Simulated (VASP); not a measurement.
# VN2 (I4/mcm) in VASP: further runs, part 2 of 2

VASP 6.6.1. Earlier steps stand in the parts before.

### Step 3. Single point, PBE (strain -0.025 along x and y, +0.025 along z)

File INCAR:

```
ALGO = Normal
EDIFF = 1E-6
ENCUT = 520
GGA = PE
ISIF = 2
ISMEAR = 0
LASPH = T
LCHARG = F
LREAL = F
LWAVE = F
NBANDS = 32
NELM = 80
PREC = Accurate
SIGMA = 0.15
```

File KPOINTS:

```
k-points
0
Gamma
  16 16 16
```

File POSCAR:

```
VN2
1.0
   -2.0995152647      2.0995152647      2.5463471024
    2.0995152647     -2.0995152647      2.5463471024
    2.0995152647      2.0995152647     -2.5463471024
V N
2 4
Direct
    0.2500000000      0.2500000000      0.0000000000
    0.7500000000      0.7500000000      0.0000000000
    0.1135731475      0.6135731475      0.7271462950
    0.6135731475      0.8864268525      0.5000000000
    0.8864268525      0.3864268525      0.2728537050
    0.3864268525      0.1135731475      0.5000000000
```

Potentials or basis: VASP PAW PBE potentials, release 64 (V_sv, N).

Command:

```bash
$ cat potpaw_PBE.64/V_sv/POTCAR potpaw_PBE.64/N/POTCAR > POTCAR
$ mpirun -np 1 vasp_std > vasp.out
```

OUTCAR:

```text
EDIFF = 1E-6
   ENCUT = 520
   GGA = PE
   ISIF = 2
   ISMEAR = 0
   LASPH = T
   LREAL = F
   NELM = 80
   PREC = Accurate

 ion  position               nearest neighbor table
   1  0.250  0.250  0.000-   4 2.12   3 2.12   5 2.12   4 2.12   6 2.12   6 2.12   3 2.12   5 2.12
                             2 2.55   2 2.55
   2  0.750  0.750  0.000-   6 2.12   3 2.12   5 2.12   6 2.12   5 2.12   4 2.12   4 2.12   3 2.12
                             1 2.55   1 2.55
   3  0.114  0.614  0.727-   5 1.35   2 2.12   1 2.12   1 2.12   2 2.12
   4  0.614  0.886  0.500-   6 1.35   1 2.12   1 2.12   2 2.12   2 2.12
   5  0.886  0.386  0.273-   3 1.35   2 2.12   1 2.12   2 2.12   1 2.12
   6  0.386  0.114  0.500-   4 1.35   2 2.12   2 2.12   1 2.12   1 2.12

  LATTYP: Found a body centered tetragonal cell.
 ALAT       =     4.1990305294
 C/A-ratio  =     1.2128261915

  Lattice vectors:

 A1 = (  -2.0995152647,   2.0995152647,   2.5463471024)
 A2 = (   2.0995152647,  -2.0995152647,   2.5463471024)
 A3 = (   2.0995152647,   2.0995152647,  -2.5463471024)

Analysis of symmetry for initial positions (statically):
=====================================================================
[... 182 lines left out ...]

 E-fermi :  11.9707     XC(G=0): -13.8097

 val. band max:       11.9691023946   @ k =  -0.3125   0.4375   0.2500
 cond. band min:      11.9713901704   @ k =  -0.1875   0.2500   0.1875
 fundamental gap:      0.0022877758
 Fermi energy:        11.9707097054

 k-point     1 :       0.0000    0.0000    0.0000
  band No.  band energies     occupation
      1     -53.6425      2.00000
      2     -53.4969      2.00000
      3     -27.7123      2.00000
      4     -27.5231      2.00000
      5     -27.5231      2.00000
      6     -27.4584      2.00000
[... 829 lines left out ...]
     31      14.4460      0.00000
     32      16.4377      0.00000

 [... further k-points ...]
[... 5 lines left out ...]
  --------------------------------------------------------------------------------------
  -------------------------------------------------------------------------------------
  Total        5.6531506      5.6531506     -1.1611862      0.0000000      0.0000000      0.0000000
  in kB      201.7369578    201.7369578    -41.4378095      0.0000000      0.0000000      0.0000000
  external PRESSURE =     120.6787020 kB  Pullay stress =       0.0000000 kB

 VOLUME and BASIS-vectors are now :
 -----------------------------------------------------------------------------
  energy-cutoff  :      520.00
  volume of cell :       44.90
      direct lattice vectors                 reciprocal lattice vectors
    -2.099515265  2.099515265  2.546347102     0.000000000  0.238150209  0.196359718
     2.099515265 -2.099515265  2.546347102     0.238150209  0.000000000  0.196359718
     2.099515265  2.099515265 -2.546347102     0.238150209  0.238150209  0.000000000

 POSITION                                       TOTAL-FORCE (eV/Angst)
 -----------------------------------------------------------------------------------
      0.00000      0.00000      1.27317         0.000000      0.000000      0.000000
      0.00000      0.00000      3.81952         0.000000      0.000000      0.000000
      2.57641      0.47690      0.00000         0.358473      0.358473      0.000000
      1.62262      0.47690      2.54635        -0.358473      0.358473     -0.000000
     -0.47690      1.62262      2.54635        -0.358473     -0.358473      0.000000
      0.47690      1.62262      0.00000         0.358473     -0.358473     -0.000000
 -----------------------------------------------------------------------------------
    total drift:                                0.000000     -0.000000      0.000000

  FREE ENERGIE OF THE ION-ELECTRON SYSTEM (eV)
  ---------------------------------------------------
  free  energy   TOTEN  =       -53.1987825973 eV

  energy  without entropy=      -53.1700054263  energy(sigma->0) =      -53.18439401
```

Wall time 8.1 min (1 thread of AMD EPYC 7R13 (Zen 3), shared host); peak memory 0.44 GiB.

What came out:

* Free energy: -53.1988 eV
* Pressure: 12.1 GPa
* Largest force: 0.507 eV/Å
* Band gap on the k mesh: zero (bands 23 and 24 overlap by 0.42 eV)

Forces on the atoms (eV/Å):
```
V    0.000  0.000  0.000
V    0.000  0.000  0.000
N    0.358  0.358  0.000
N   -0.358  0.358  0.000
N   -0.358 -0.358  0.000
N    0.358 -0.358  0.000
```

Caveat: the cell differs from its parent crystal (strain -0.025 along x and y, +0.025 along z); the stress differs along the axes, from -4 to 20 GPa; the run has no spin polarisation.

### Step 4. Single point, PBE (strain -0.025 along x and y, +0.050 along z)

File INCAR:

```
  ALGO = Normal
  EDIFF = 1E-7
  ENCUT = 520
  GGA = PE
  ISIF = 2
  ISMEAR = 0
  LASPH = T
  LCHARG = F
  LREAL = F
  LWAVE = F
  NBANDS = 32
  NELM = 60
  PREC = Accurate
  SIGMA = 0.15
```

KPOINTS is that of step 3.

Changes to POSCAR since step 3:

```diff
@@ -2,5 +2,5 @@
 1.0
-   -2.0995152647      2.0995152647      2.5463471024
-    2.0995152647     -2.0995152647      2.5463471024
-    2.0995152647      2.0995152647     -2.5463471024
+   -2.0995152647      2.0995152647      2.6084531293
+    2.0995152647     -2.0995152647      2.6084531293
+    2.0995152647      2.0995152647     -2.6084531293
 V N
```

Command:

```bash
$ cat potpaw_PBE.64/V_sv/POTCAR potpaw_PBE.64/N/POTCAR > POTCAR
$ mpirun -np 1 vasp_std > vasp.out
```

Run time: 9.8 min. Hardware: 1 thread of AMD EPYC 7R13 (Zen 3), shared host; peak memory 0.45 GiB.

It converged, with:

```
Free energy            : -53.1270 eV
Pressure               : 4.9 GPa
Largest force          : 0.412 eV/Å
Band gap on the k mesh : zero (bands 23 and 24 overlap by 0.49 eV)
```

Forces on the atoms (eV/Å):
```
V    0.000  0.000  0.000
V    0.000  0.000  0.000
N    0.291  0.291  0.000
N   -0.291  0.291  0.000
N   -0.291 -0.291  0.000
N    0.291 -0.291  0.000
```

Stress tensor (GPa, compression positive):
```
 15.91   0.00   0.00
  0.00  15.91   0.00
  0.00   0.00 -17.21
```

Levels at points of the mesh, in eV from the Fermi level:
| k point | band 21 | band 22 | band 23 | band 24 | band 25 | band 26 |
| --- | --- | --- | --- | --- | --- | --- |
| (0.00, 0.00, 0.00) | -2.52 | -2.52 | -2.06 | 0.75 | 0.75 | 0.93 |
| (0.50, 0.00, 0.00) | -3.17 | -3.17 | 0.24 | 0.24 | 0.77 | 0.77 |
| (0.50, 0.50, 0.00) | -2.69 | -2.42 | -1.01 | 0.31 | 0.58 | 1.25 |
| (0.50, 0.50, 0.50) | -2.55 | -0.76 | -0.32 | 0.15 | 0.20 | 0.55 |

Caveat: the cell differs from its parent crystal (strain -0.025 along x and y, +0.050 along z); the stress differs along the axes, from -17 to 16 GPa; the run has no spin polarisation.

### Step 5. Single point, PBE (strain +0.050 along x and y, -0.050 along z)

File INCAR:

```
PREC     = Accurate       # precision mode
ENCUT    = 520            # plane-wave cutoff, eV
EDIFF    = 1E-7           # SCF threshold, eV
ISMEAR   = 0              # smearing method
SIGMA    = 0.15           # smearing width, eV
LREAL    = False          # projectors in reciprocal space
LASPH    = True           # aspherical terms in the spheres
NELM     = 60             # most SCF steps
ALGO     = Normal         # electronic algorithm
ISIF     = 2              # what is computed and relaxed
LWAVE    = False          # write WAVECAR
LCHARG   = False          # write CHGCAR
GGA      = PE             # functional
NBANDS   = 32             # bands
```

File KPOINTS:

```
Automatic mesh
0
Gamma
  16 16 16
```

Changes to POSCAR since step 4:

```diff
@@ -2,5 +2,5 @@
 1.0
-   -2.0995152647      2.0995152647      2.6084531293
-    2.0995152647     -2.0995152647      2.6084531293
-    2.0995152647      2.0995152647     -2.6084531293
+   -2.2610164389      2.2610164389      2.3600290217
+    2.2610164389     -2.2610164389      2.3600290217
+    2.2610164389      2.2610164389     -2.3600290217
 V N
```

Command:

```bash
$ cat potpaw_PBE.64/V_sv/POTCAR potpaw_PBE.64/N/POTCAR > POTCAR
$ mpirun -np 1 vasp_std > vasp.out
```

Wall time 6.2 min (1 thread of Intel Xeon Platinum 8488C (Sapphire Rapids), shared host); peak memory 0.5 GiB.

It converged, with:

```yaml
Free_energy: -52.6596 eV
Pressure: -14.7 GPa
Largest_force: 0.533 eV/Å
Band_gap_on_the_k_mesh: zero (bands 23 and 24 overlap by 0.34 eV)
```

Forces on the atoms (eV/Å):
```
V    0.000  0.000  0.000
V    0.000  0.000  0.000
N   -0.377 -0.377  0.000
N    0.377 -0.377  0.000
N    0.377  0.377  0.000
N   -0.377  0.377  0.000
```

Stress tensor (GPa, compression positive):
```
-35.65   0.00   0.00
  0.00 -35.65   0.00
  0.00   0.00  27.28
```

Levels at points of the mesh, in eV from the Fermi level:
```csv
k point,band 19,band 20,band 21,band 22,band 23,band 24,band 25,band 26,band 27,band 28
"(0.00, 0.00, 0.00)",-2.87,-2.51,-2.19,-2.19,-1.99,0.81,1.49,1.49,1.72,1.74
"(0.50, 0.00, 0.00)",-3.13,-3.13,-2.49,-2.49,0.19,0.19,0.78,0.78,1.40,1.40
"(0.50, 0.50, 0.00)",-4.33,-2.80,-2.65,-2.33,-1.45,-0.13,1.13,1.41,1.68,2.10
"(0.50, 0.50, 0.50)",-3.59,-1.07,-1.07,-1.03,-0.49,0.20,0.40,0.96,1.59,1.59
```

Caveat: the cell differs from its parent crystal (strain +0.050 along x and y, -0.050 along z); the stress differs along the axes, from -36 to 27 GPa; the run has no spin polarisation.

### Step 6. The runs side by side

| cell | gap on the mesh (eV) | pressure (GPa) | largest force (eV/Å) |
| --- | --- | --- | --- |
| a = 3.891 Å, angles 112.8, 112.8, 103.0°, 6 atoms | none | 8.8 | 0.15 |
| a = 3.911 Å, angles 115.1, 115.1, 98.8°, 6 atoms | none | 12.1 | 0.51 |
| a = 3.952 Å, angles 115.8, 115.8, 97.4°, 6 atoms | none | 4.9 | 0.41 |
| a = 3.974 Å, angles 110.6, 110.6, 107.1°, 6 atoms | none | -14.7 | 0.53 |

Alike in all rows: task single point; level PBE; potentials or basis VASP PAW PBE potentials, release 64 (V_sv, N); no spin polarisation; k mesh 16 × 16 × 16; cutoff (eV) 520; smearing gaussian 0.15 eV.

Caveats: the run has no spin polarisation; the stress differs along the axes, from 4 to 18 GPa (at least some runs); the stress differs along the axes, from -4 to 20 GPa (at least some runs); the stress differs along the axes, from -17 to 16 GPa (at least some runs); the stress differs along the axes, from -36 to 27 GPa (at least some runs).

Total energies depend on the potentials used, so only differences within one code and one set of settings carry meaning.
